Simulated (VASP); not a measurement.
Input of a VASP 6.6.1 run:

Contents of INCAR:

```
PREC     = Accurate       # precision mode
ENCUT    = 400            # plane-wave cutoff, eV
EDIFF    = 1E-6           # SCF threshold, eV
ISMEAR   = 0              # smearing method
SIGMA    = 0.005          # smearing width, eV
LREAL    = False          # projectors in reciprocal space
LASPH    = True           # aspherical terms in the spheres
NELM     = 120            # most SCF steps
ALGO     = Normal         # electronic algorithm
ISIF     = 2              # what is computed and relaxed
LWAVE    = False          # write WAVECAR
LCHARG   = False          # write CHGCAR
GGA      = PS             # functional
NBANDS   = 11             # bands
GGA_COMPAT= False        
NELMDL   = -8
```

File KPOINTS:

```
regular mesh
0
Gamma
  1 1 1
```

File POSCAR:

```
H2S
1.0
   12.3255669104      0.0000000000      0.0000000000
    0.0000000000     12.8255669104      0.0000000000
    0.0000000000      0.0000000000     13.3255669104
S H
1 2
Direct
    0.5294691500      0.5110600700      0.4594833100
    0.5162436300      0.4312875900      0.5244762600
    0.4663476000      0.5742980600      0.5158113300
```

Potentials or basis: VASP PAW PBE potentials, release 64 (S, H).

The run is started by

```bash
$ cat potpaw_PBE.64/S/POTCAR potpaw_PBE.64/H/POTCAR > POTCAR
$ mpirun -np 1 vasp_gam > vasp.out
```

(1) What does it give for the gap between the frontier levels?

(2) Predict the largest force.

## Answers

(1) 5.41 eV.

(2) 0.067 eV/Å.

Caveat: the PAW data sets were made with another functional, which shifts forces and pressure a little.

The PBEsol single point behind this (3 atoms in its input) needed 84 s of wall time on one MPI rank of AMD EPYC 7R43 (Zen 3). The host was shared with other jobs.
